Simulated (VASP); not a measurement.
# BeSe (F-43m) in VASP: single point with HSE06

Aim: the single point of BeSe with HSE06.

Everything below comes from runs of VASP 6.6.1. Logs are shortened: lines on timing, memory, paths and dates and some standing lists are left out, and cuts for length are marked.

## Step 1: The cell of the first run

The structure is cubic, space group F-43m (No. 216). The conventional cell has a = 5.162 Å, b = 5.162 Å, c = 5.162 Å, α = 90.00°, β = 90.00°, γ = 90.00°. Within 3.0 Å of Be (site symmetry -43m) lie 4 Se at 2.24 Å. Se (site symmetry -43m) has 4 Be at 2.24 Å within 3.0 Å.

## Step 2: Single point, HSE06, non-collinear spin, zero start, spin-orbit coupling

POSCAR reads:

```
BeSe
1.0
    0.0000000000      2.5810353788      2.5810353788
    2.5810353788      0.0000000000      2.5810353788
    2.5810353788      2.5810353788      0.0000000000
Be Se
1 1
Direct
    0.0000000000      0.0000000000      0.0000000000
    0.2500000000      0.2500000000      0.2500000000
```

INCAR.step1 reads:

```
  PREC = Accurate
  ENCUT = 520
  EDIFF = 1E-5
  ISMEAR = 0
  SIGMA = 0.01
  LREAL = False
  LASPH = True
  NELM = 200
  ALGO = Normal
  ISIF = 2
  LWAVE = True
  LNONCOLLINEAR = True
  MAGMOM = 0 0 0 0 0 0
  LORBIT = 11
  LSORBIT = True
  GGA_COMPAT = False
  LORBMOM = True
  GGA = PE
  NBANDS = 20
```

INCAR.step2 reads:

```
  PREC = Accurate
  ENCUT = 520
  EDIFF = 1E-6
  ISMEAR = 0
  SIGMA = 0.01
  LREAL = False
  LASPH = True
  NELM = 200
  ALGO = Normal
  ISIF = 2
  LWAVE = False
  LCHARG = True
  LNONCOLLINEAR = True
  MAGMOM = 0 0 0 0 0 0
  LORBIT = 11
  LSORBIT = True
  GGA_COMPAT = False
  LORBMOM = True
  GGA = PE
  LHFCALC = True
  HFSCREEN = 0.2079
  PRECFOCK = Normal
  LVHAR = True
  ISTART = 1
  NBANDS = 20
```

KPOINTS reads:

```
regular mesh
0
Gamma
  6 6 6
```

Potentials or basis: VASP PAW PBE potentials, release 64 (Be, Se).

Launch:

```bash
cat potpaw_PBE.64/Be/POTCAR potpaw_PBE.64/Se/POTCAR > POTCAR
cp INCAR.step1 INCAR
mpirun -np 1 vasp_ncl > vasp.out
cp INCAR.step2 INCAR
mpirun -np 1 vasp_ncl > vasp.out
```

OUTCAR:

```text
PREC = Accurate
   ENCUT = 520
   EDIFF = 1E-6
   ISMEAR = 0
   LREAL = False
   LASPH = True
   NELM = 200
   ISIF = 2
   LNONCOLLINEAR = True
   LORBIT = 11
   LSORBIT = True
   GGA = PE
   LHFCALC = True
   HFSCREEN = 0.2079
   PRECFOCK = Normal
   ISTART = 1

 ion  position               nearest neighbor table
   1  0.000  0.000  0.000-   2 2.24   2 2.24   2 2.24   2 2.24
   2  0.250  0.250  0.250-   1 2.24   1 2.24   1 2.24   1 2.24

  LATTYP: Found a face centered cubic cell.
 ALAT       =     5.1620707576

  Lattice vectors:

 A1 = (   0.0000000000,   2.5810353788,   2.5810353788)
 A2 = (   2.5810353788,   0.0000000000,   2.5810353788)
 A3 = (   2.5810353788,   2.5810353788,   0.0000000000)

Analysis of symmetry for initial positions (statically):
=====================================================================
 Subroutine PRICEL returns:
 Original cell was already a primitive cell.

 Routine SETGRP: Setting up the symmetry group for a
 face centered cubic supercell.

 Subroutine GETGRP returns: Found 24 space group operations
 (whereof 24 operations were pure point group operations)
 out of a pool of 48 trial point group operations.

The static configuration has the point symmetry T_d .

Analysis of symmetry for dynamics (positions and initial velocities):
=====================================================================
 Subroutine PRICEL returns:
 Original cell was already a primitive cell.

 Routine SETGRP: Setting up the symmetry group for a
 face centered cubic supercell.

 Subroutine GETGRP returns: Found 24 space group operations
 (whereof 24 operations were pure point group operations)
 out of a pool of 48 trial point group operations.

The dynamic configuration has the point symmetry T_d .

Analysis of structural, dynamic, and magnetic symmetry:
=====================================================================
 Subroutine PRICEL returns:
 Original cell was already a primitive cell.

 Routine SETGRP: Setting up the symmetry group for a
 face centered cubic supercell.

 Subroutine GETGRP returns: Found 24 space group operations
 (whereof 24 operations were pure point group operations)
 out of a pool of 48 trial point group operations.

The overall configuration has the point symmetry T_d .

 Subroutine INISYM returns: Found 24 space group operations
 (whereof 24 operations are pure point group operations),
 and found     1 'primitive' translations

----------------------------------------------------------------------------------------

                                     Primitive cell

  volume of cell :      34.3884

  direct lattice vectors                    reciprocal lattice vectors
     0.000000000  2.581035379  2.581035379    -0.193720708  0.193720708  0.193720708
     2.581035379  0.000000000  2.581035379     0.193720708 -0.193720708  0.193720708
     2.581035379  2.581035379  0.000000000     0.193720708  0.193720708 -0.193720708

  length of vectors
     3.650135238  3.650135238  3.650135238     0.335534108  0.335534108  0.335534108

  position of ions in fractional coordinates (direct lattice)
     0.000000000  0.000000000  0.000000000
     0.250000000  0.250000000  0.250000000

  ion indices of the primitive-cell ions
   primitive index   ion index
                 1           1
                 2           2

----------------------------------------------------------------------------------------

 KPOINTS: regular mesh

Automatic generation of k-mesh.
 Grid dimensions read from file:
 generate k-points for:    6    6    6

 Generating k-lattice:

  Cartesian coordinates                     Fractional coordinates (reciprocal lattice)
    -0.032286785  0.032286785  0.032286785     0.166666667  0.000000000  0.000000000
     0.032286785 -0.032286785  0.032286785     0.000000000  0.166666667  0.000000000
[... 98 lines left out ...]
  NGX = 24; NGY = 24; NGZ = 24

 number of electron       7.9999999 magnetization      -0.0000000     -0.0000000     -0.0000000

 number of electron       7.9999999 magnetization       0.0000000      0.0000000      0.0000000

 Free energy of the ion-electron system (eV)
  ---------------------------------------------------
  ext. energy  EPLUGINS =         0.00000000
  ---------------------------------------------------
  free energy    TOTEN  =       -10.13812805 eV

  energy without entropy =      -10.13812805  energy(sigma->0) =      -10.13812805

 E-fermi :   2.8635     XC(G=0):  -7.8195

 val. band max:        2.8145567146   @ k =   0.0000   0.0000   0.0000
 cond. band min:       6.1607657354   @ k =   0.5000   0.5000   0.0000
 fundamental gap:      3.3462090208
 Fermi energy:         2.8635064901

 k-point     1 :       0.0000    0.0000    0.0000
  band No.  band energies     occupation
      1     -12.3640      1.00000
      2     -12.3640      1.00000
      3       2.3532      1.00000
      4       2.3532      1.00000
      5       2.8146      1.00000
      6       2.8146      1.00000
[... 495 lines left out ...]
     19      17.7613      0.00000
     20      17.7654      0.00000

------------------------ aborting loop because EDIFF is reached ----------------------------------------

  FORCE on cell =-STRESS in cart. coord.  units (eV):
  Direction    XX          YY          ZZ          XY          YZ          ZX
  --------------------------------------------------------------------------------------
  -------------------------------------------------------------------------------------
  Total       -0.1682404     -0.1682404     -0.1682404     -0.0000000     -0.0000000      0.0000000
  in kB       -7.8384268     -7.8384268     -7.8384268     -0.0000000     -0.0000000      0.0000000
  external PRESSURE =      -7.8384268 kB  Pullay stress =       0.0000000 kB

 VOLUME and BASIS-vectors are now :
 -----------------------------------------------------------------------------
  energy-cutoff  :      520.00
  volume of cell :       34.39
      direct lattice vectors                 reciprocal lattice vectors
     0.000000000  2.581035379  2.581035379    -0.193720708  0.193720708  0.193720708
     2.581035379  0.000000000  2.581035379     0.193720708 -0.193720708  0.193720708
     2.581035379  2.581035379  0.000000000     0.193720708  0.193720708 -0.193720708

 POSITION                                       TOTAL-FORCE (eV/Angst)
 -----------------------------------------------------------------------------------
      0.00000      0.00000      0.00000         0.000000      0.000000      0.000000
      1.29052      1.29052      1.29052        -0.000000     -0.000000     -0.000000
 -----------------------------------------------------------------------------------
    total drift:                               -0.000000     -0.000000      0.000000

  FREE ENERGIE OF THE ION-ELECTRON SYSTEM (eV)
  ---------------------------------------------------
  free  energy   TOTEN  =       -10.1381280542 eV

  energy  without entropy=      -10.1381280542  energy(sigma->0) =      -10.13812805

 orbital moment (x)

 # of ion     p       d       tot
 ----------------------------------------
  1         0.000   0.000   0.000
  2         0.000  -0.000  -0.000
 ----------------------------------------
            0.000  -0.000   0.000

 orbital moment (y)

 # of ion     p       d       tot
 ----------------------------------------
  1         0.000   0.000   0.000
  2         0.000  -0.000   0.000
 ----------------------------------------
            0.000  -0.000   0.000

 orbital moment (z)

 # of ion     p       d       tot
 ----------------------------------------
  1         0.000   0.000   0.000
  2         0.000  -0.000  -0.000
 ----------------------------------------
            0.000  -0.000   0.000

 Spin-Orbit-Coupling matrix elements

 Ion:    1  E_soc:     -0.0000043
 l=   1
     0.0000000    -0.0000007    -0.0000007
    -0.0000007     0.0000000    -0.0000007
    -0.0000007    -0.0000007     0.0000000
 l=   2
     0.0000000     0.0000000     0.0000000     0.0000000     0.0000000
     0.0000000     0.0000000     0.0000000     0.0000000     0.0000000
     0.0000000     0.0000000     0.0000000     0.0000000     0.0000000
     0.0000000     0.0000000     0.0000000     0.0000000     0.0000000
     0.0000000     0.0000000     0.0000000     0.0000000     0.0000000
 l=   3
     0.0000000     0.0000000     0.0000000     0.0000000     0.0000000     0.0000000     0.0000000
     0.0000000     0.0000000     0.0000000     0.0000000     0.0000000     0.0000000     0.0000000
     0.0000000     0.0000000     0.0000000     0.0000000     0.0000000     0.0000000     0.0000000
     0.0000000     0.0000000     0.0000000     0.0000000     0.0000000     0.0000000     0.0000000
     0.0000000     0.0000000     0.0000000     0.0000000     0.0000000     0.0000000     0.0000000
     0.0000000     0.0000000     0.0000000     0.0000000     0.0000000     0.0000000     0.0000000
     0.0000000     0.0000000     0.0000000     0.0000000     0.0000000     0.0000000     0.0000000

 Ion:    2  E_soc:     -0.0323575
 l=   1
     0.0000000    -0.0053851    -0.0053851
    -0.0053851     0.0000000    -0.0053851
    -0.0053851    -0.0053851     0.0000000
 l=   2
     0.0000000    -0.0000044     0.0000000    -0.0000044    -0.0000034
    -0.0000044     0.0000000    -0.0000025    -0.0000044    -0.0000008
     0.0000000    -0.0000025     0.0000000    -0.0000025     0.0000000
    -0.0000044    -0.0000044    -0.0000025     0.0000000    -0.0000008
    -0.0000034    -0.0000008     0.0000000    -0.0000008     0.0000000
 l=   3
     0.0000000     0.0000000     0.0000000     0.0000000     0.0000000     0.0000000     0.0000000
     0.0000000     0.0000000     0.0000000     0.0000000     0.0000000     0.0000000     0.0000000
     0.0000000     0.0000000     0.0000000     0.0000000     0.0000000     0.0000000     0.0000000
     0.0000000     0.0000000     0.0000000     0.0000000     0.0000000     0.0000000     0.0000000
     0.0000000     0.0000000     0.0000000     0.0000000     0.0000000     0.0000000     0.0000000
     0.0000000     0.0000000     0.0000000     0.0000000     0.0000000     0.0000000     0.0000000
     0.0000000     0.0000000     0.0000000     0.0000000     0.0000000     0.0000000     0.0000000

 total charge

# of ion       s       p       d       tot
------------------------------------------
    1        0.371   0.594   0.000   0.965
    2        1.434   2.571   0.031   4.037
--------------------------------------------------
tot          1.806   3.165   0.031   5.002

 magnetization (x)

# of ion       s       p       d       tot
------------------------------------------
    1        0.000   0.000   0.000   0.000
    2       -0.000  -0.000   0.000  -0.000
--------------------------------------------------
tot          0.000  -0.000   0.000   0.000

 magnetization (y)

# of ion       s       p       d       tot
------------------------------------------
    1       -0.000   0.000   0.000  -0.000
    2       -0.000  -0.000  -0.000  -0.000
--------------------------------------------------
tot         -0.000  -0.000  -0.000  -0.000

 magnetization (z)

# of ion       s       p       d       tot
------------------------------------------
    1       -0.000   0.000   0.000  -0.000
    2       -0.000  -0.000   0.000  -0.000
--------------------------------------------------
tot         -0.000  -0.000   0.000  -0.000
```

Wall time 1.5 h (1 thread of Oxide Virtual Turin-like, shared host); peak memory 0.35 GiB.

What came out:

| Quantity | Value |
| --- | --- |
| Free energy | -10.1381 eV |
| Pressure | -0.8 GPa |
| Net moment | 0.00 μB per cell |
| Valence electrons inside the program's atomic spheres | Be 0.96; Se 4.04 |

Moments on the atoms (μB; x, y, z):
```
Be  0.00 0.00 0.00
Se  0.00 0.00 0.00
```

Caveat: the PAW data sets were made with another functional, which shifts forces and pressure a little.
